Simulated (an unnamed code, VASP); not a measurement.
## One calculation of Nb, two programs

Contents of INCAR:

```
  PREC = Accurate
  ENCUT = 520
  EDIFF = 1E-6
  ISMEAR = -1
  SIGMA = 0.03
  LREAL = False
  LASPH = True
  NELM = 100
  ALGO = Normal
  ISIF = 2
  LWAVE = False
  LCHARG = False
  GGA = CA
  NBANDS = 12
```

The input KPOINTS:

```
regular mesh
0
Gamma
  14 14 14
```

Contents of POSCAR:

```
Nb
1.0
   -1.6231103068      1.6231103068      1.6231103068
    1.6231103068     -1.6231103068      1.6231103068
    1.6231103068      1.6231103068     -1.6231103068
Nb
1
Direct
    0.0000000000      0.0000000000      0.0000000000
```

Input for the unnamed code:

```yaml
crystal:
  lattice:
    - [-1.6231103068, 1.6231103068, 1.6231103068]
    - [1.6231103068, -1.6231103068, 1.6231103068]
    - [1.6231103068, 1.6231103068, -1.6231103068]
  atoms:
    - { symbol: Nb, position: [0.0, 0.0, 0.0] }
hamiltonian:
  xc: lda
  pseudopotentials:
    kind: paw
    paw:
      Nb: "pseudopotentials/Nb.paw"
basis:
  ecutwfc: 420
  fft_grid_basis: typed
kpoints:
  mp_grid: { grid: [14, 14, 14], shift: [0, 0, 0] }
magnetization:
  spin_polarized: false
scf:
  occupations: { method: fermi_dirac, width: 0.03 }
  lower_state_search: "off"
output:
  stress: true
  write_density: true
  write_potential: true
  elf: true
  volumetric_format: npy
```

Alike in both runs: task single point; functional LDA; k mesh 14 × 14 × 14; occupations fermi-dirac, width 0.03 eV; no spin polarisation.

|  | VASP | unnamed code |
| --- | --- | --- |
| version | VASP 6.6.1 | unnamed code |
| potentials or method | VASP PAW LDA potentials, release 64 (Nb_sv), cutoff 520 eV | plane waves (420 eV) with PAW, scalar-relativistic |
| valence electrons in the cell | 13 | 13 |

VASP gave:

- pressure (GPa): 0.0

Problem. Which values does the unnamed code return?

Solution. Pressure (GPa): 0.1.

LDA's correlation is that of Perdew and Zunger in VASP and of Perdew and Wang (1992) in the unnamed code.

Cost of the runs:

- unnamed code: 0.75 s of wall time on 2 threads of an Arm Neoverse V2, started by `dft run input.yaml --threads 2 --pin off --max-ram 5120MiB --backend cpu --events-out ev --progress --plain --runs-dir out`.

Each time is that of a single run on a host shared with other jobs, which can slow it. A time includes anything else that the run computed. The unnamed code was a development build. These times show the scale of the cost.
